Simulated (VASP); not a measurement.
In3H2:

```
CELL_PARAMETERS angstrom
3.94803 0.00000 0.00000
-1.97402 3.41910 0.00000
0.00000 0.00000 6.14250
ATOMIC_POSITIONS crystal
In 0.00000 0.00000 0.00000
In 0.33333 0.66667 0.64500
In 0.66667 0.33333 0.35500
H 0.33333 0.66667 0.24500
H 0.66667 0.33333 0.75500
```

- Program: VASP 6.6.1
- Task: relaxation of cell and atoms
- Functional: PBE
- Potentials or basis: VASP PAW PBE potentials, release 64 (In_d, H)
- Cutoff: 600 eV
- k mesh: 6 × 6 × 4
- Occupations: gaussian, width 0.1 eV
- Spin: no spin polarisation

At the start: pressure 6.8 GPa; volume 16.58 Å³/atom.

Problem. How do energy, volume and symmetry change on relaxing?

Solution. Over 21 steps the energy falls by 203.4 meV/atom and the volume is 18.90 Å³/atom (+14.0 %); space group P-3m1 (No. 164, to 0.1 Å) before and after.

Step by step:
```tsv
step	energy change (eV)	largest force (eV/Å)	pressure (GPa)	volume (Å³)
1	0.0000	1.1271	6.83	82.92
2	-0.3563	0.5058	1.14	91.66
3	-0.4125	0.1709	-1.85	100.30
4	-0.4173	0.2207	-1.38	98.53
5	-0.4945	0.1699	-1.25	97.28
6	-0.6947	0.2110	0.28	93.21
7	-0.5584	1.0052	6.83	83.82
8	-0.7362	0.5693	2.04	89.87
9	-0.7963	0.5512	1.62	90.90
10	-0.8853	0.4905	0.86	93.44
11	-0.9141	0.3958	0.11	94.72
12	-0.9375	0.1708	-1.60	98.59
13	-0.9404	0.2117	-1.23	97.60
14	-0.9677	0.1572	-0.91	96.19
15	-0.9924	0.1390	-0.14	93.57
16	-1.0019	0.1229	0.11	93.11
17	-1.0057	0.1000	0.42	92.56
18	-1.0099	0.0906	0.06	93.70
19	-1.0110	0.0814	-0.30	94.81
20	-1.0143	0.0541	-0.24	94.71
21	-1.0172	0.0374	-0.07	94.52
```

Final structure:
```xyz
5
Lattice="3.5943 0.0000 0.0000 -1.7971 3.1127 0.0000 0.0000 0.0000 8.4479" Properties=species:S:1:pos:R:3 pbc="T T T"
In    3.5943    0.0000    0.0000
In    0.0000    2.0752    5.5566
In    1.7971    1.0376    2.8913
H     0.0000    2.0752    2.0866
H     1.7971    1.0376    6.3613
```

Caveat: the highest band is partly filled, so the run has too few bands; a cell axis changed by over 15 % at a fixed basis, so the end point is rough.

The PBE cell relaxation behind this (5 atoms in its input) took 8.8 min on one MPI rank of Intel Xeon Platinum 8488C (Sapphire Rapids). Command: `mpirun -np 1 vasp_std > vasp.out`. The host was shared with other jobs, which can slow a run.
